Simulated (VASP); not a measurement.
A run of VASP 6.6.1 is set up as follows.

Contents of INCAR:

```
PREC = Accurate ; ENCUT = 520
EDIFF = 1E-6 ; ISMEAR = -1
SIGMA = 0.15 ; LREAL = F
LASPH = T ; NELM = 80
ALGO = Normal ; ISIF = 2
LWAVE = F ; LCHARG = F
GGA = PE ; NBANDS = 58
```

The input KPOINTS:

```
Automatic mesh
0
Gamma
  6 10 6
```

File POSCAR:

```
GePt
1.0
    5.8170118365      0.0000000000      0.0000000000
    0.0000000000      3.7538420579      0.0000000000
    0.0000000000      0.0000000000      6.1908648003
Ge Pt
4 4
Direct
    0.1867786573      0.2500000000      0.5879112822
    0.3132213427      0.7500000000      0.0879112822
    0.6867786573      0.2500000000      0.9120887178
    0.8132213427      0.7500000000      0.4120887178
    0.9980927751      0.2500000000      0.1930879769
    0.5019072249      0.7500000000      0.6930879769
    0.4980927751      0.2500000000      0.3069120231
    0.0019072249      0.7500000000      0.8069120231
```

Potentials or basis: VASP PAW PBE potentials, release 64 (Ge_d, Pt).

Run with:

```bash
$ cat potpaw_PBE.64/Ge_d/POTCAR potpaw_PBE.64/Pt/POTCAR > POTCAR
$ mpirun -np 1 vasp_std > vasp.out
```

Q: Predict the pressure.

A: 0.0 GPa.

Q: What does it give for the band gap on the k mesh?

A: Zero (bands 48 and 49 overlap by 1.38 eV).

Forces on the atoms (eV/Å):
```
Ge  -0.001  0.000  0.002
Ge   0.001  0.000  0.002
Ge  -0.001  0.000 -0.002
Ge   0.001  0.000 -0.002
Pt   0.005  0.000  0.000
Pt  -0.005  0.000  0.000
Pt   0.005  0.000  0.000
Pt  -0.005  0.000  0.000
```

Caveat: spin-orbit coupling is left out, which moves the levels of the heavy elements.

The PBE single point behind this (8 atoms in its input) took 19 min on one MPI rank of Intel Xeon (Emerald Rapids). The host was shared, so the time is rough.
